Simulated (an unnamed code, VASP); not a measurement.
LiF in VASP and in the unnamed code

File POSCAR:

```
LiF
1.0
    2.5595330000      0.0000000000      0.0000000000
    0.0000000000      2.5595330000      0.0000000000
    0.0000000000      0.0000000000      2.5595330000
Li F
1 1
Direct
    0.0000000000      0.0000000000      0.0000000000
    0.5000000000      0.5000000000      0.3827911185
```

INCAR.step1

```
SYSTEM = LiF
ALGO     = Normal         ! electronic algorithm
EDIFF    = 1E-5           ! SCF threshold, eV
ENCUT    = 1490           ! plane-wave cutoff, eV
GGA      = PE             ! functional
GGA_COMPAT= .False.      
ISMEAR   = 0              ! smearing method
LASPH    = .True.         ! aspherical terms in the spheres
LCHARG   = .False.        ! write CHGCAR
LREAL    = .False.        ! projectors in reciprocal space
LWAVE    = .True.         ! write WAVECAR
NBANDS   = 12             ! bands
NELM     = 120            ! most SCF steps
PREC     = Accurate       ! precision mode
SIGMA    = 0.05           ! smearing width, eV
```

INCAR.step2

```
SYSTEM = LiF
ALGO     = Normal         ! electronic algorithm
EDIFF    = 1E-6           ! SCF threshold, eV
ENCUT    = 1490           ! plane-wave cutoff, eV
GGA_COMPAT= .False.      
ISIF     = 2              ! what is computed and relaxed
ISMEAR   = 0              ! smearing method
ISTART   = 1            
LASPH    = .True.         ! aspherical terms in the spheres
LCHARG   = .False.        ! write CHGCAR
LMIXTAU  = .True.       
LREAL    = .False.        ! projectors in reciprocal space
LWAVE    = .False.        ! write WAVECAR
METAGGA  = R2SCAN         ! meta-GGA
NBANDS   = 12             ! bands
NELM     = 120            ! most SCF steps
PREC     = Accurate       ! precision mode
SIGMA    = 0.05           ! smearing width, eV
```

The input KPOINTS:

```
k-points
0
Gamma
  10 10 10
  0 0 0
```

Input for the unnamed code:

```yaml
crystal:
  lattice:
    - [2.559533, 0.0, 0.0]
    - [0.0, 2.559533, 0.0]
    - [0.0, 0.0, 2.559533]
  atoms:
    - { symbol: Li, position: [0.0, 0.0, 0.0] }
    - { symbol: F, position: [0.5, 0.5, 0.3827911185] }
basis:
  ecutwfc: 500
kpoints:
  mp_grid: { grid: [10, 10, 10] }
hamiltonian:
  xc: r2scan
scf:
  occupations: { method: gaussian, width: 0.05 }
output:
  forces: true
  stress: true
  eigenvalues: true
```

Change from the starting cell: all F atoms moved -0.300 Å, as atom 2 along Cartesian [0 0 1].

Alike in both runs: task single point; functional r2SCAN; k mesh 10 × 10 × 10; occupations gaussian, width 0.05 eV; no spin polarisation.

```csv
,VASP,unnamed code
version,VASP 6.6.1,unnamed code
potentials or method,"VASP PAW PBE potentials, release 64 (Li_sv, F_h)","scalar-relativistic, plane waves, PAW"
plane-wave cutoff (eV),1490,500
valence electrons in the cell,10,10
```

```csv
,VASP,unnamed code,unnamed code less VASP
gap on the k mesh at the Fermi level (eV),8.52,8.35,-0.171
least direct gap on the mesh (eV),9.15,8.97,-0.172
pressure (GPa),-2.5,-1.5,+1.00
"traceless stress, the component that is largest in VASP (GPa)",1.96,1.83,-0.134
rms of the force components (eV/Å),0.062,0.054,-0.0085
```

VASP's potentials were made for PBE, not for r2SCAN. Atom by atom the forces differ by 0.008 eV/Å (rms over components).

How long it took:

|  | VASP | unnamed code |
| --- | --- | --- |
| wall time | not given | 2.1 s |
| run on | 1 core | 1 thread |
| processor | Intel Xeon Platinum 8488C (Sapphire Rapids) | not recorded |
| launch command | `mpirun -np 1 vasp_std > vasp.out` | `dft run input.yaml --threads 1 --pin off --max-ram 1228MiB --backend cpu --events-out ev --progress --plain --runs-dir out` |

Each run was timed once on a shared host, so it is rough. A time includes anything else that the run computed. The unnamed code was a development build.
